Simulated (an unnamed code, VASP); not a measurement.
# Ti4HBr in VASP and in the unnamed code

```xyz
6
Lattice="4.8178 0.0000 0.0000 0.0000 4.8178 0.0000 0.0000 0.0000 4.8178" Properties=species:S:1:pos:R:3 pbc="T T T"
Ti    1.0078    1.0078    1.0078
Ti    1.0078    3.8100    3.8100
Ti    3.8100    3.8100    1.0078
Ti    3.8100    1.0078    3.8100
H     0.0000    0.0000    0.0000
Br    2.4089    2.4089    2.4089
```

Change from the starting cell: species swapped into the H4BrN type (P-43m, No. 215).

Alike in both runs: functional PBE; k mesh 8 × 8 × 8; occupations gaussian, width 0.1 eV; no spin polarisation.

The unnamed code relaxed the structure, and its values are those at the end. VASP's run is a single point on that final structure, the one shown.

|  | VASP | unnamed code |
| --- | --- | --- |
| version | VASP 6.6.1 | unnamed code |
| potentials or method | VASP PAW PBE potentials, release 64 (Ti_sv, H, Br) | scalar-relativistic, plane waves, PAW |
| plane-wave cutoff (eV) | 520 | 420 |
| valence electrons in the cell | 56 | 56 |

The unnamed code gave:

- gap on the k mesh at the Fermi level (eV): none
- pressure (GPa): 0.0
- rms of the force components (eV/Å): 0.002

Question: What did VASP give for the same quantities?

Answer: gap on the k mesh at the Fermi level (eV): none; pressure (GPa): 0.0; rms of the force components (eV/Å): 0.003.

A gap of «none» marks a metal or a gap that the smearing closes. The functional is the same, so the differences come from potentials, cutoffs and numerics.

How long it took:

- unnamed code: 27 s of wall time on 1 thread of an Intel Xeon 6975P-C (Granite Rapids), started by `dft run input.yaml --threads 1 --pin off --max-ram 2560MiB --backend cpu --events-out ev --progress --plain --runs-dir out`.

Each time is that of a single run on a host shared with other jobs, which can slow it. The unnamed code's time covers its whole relaxation, of 4 steps. The unnamed code was a development build.
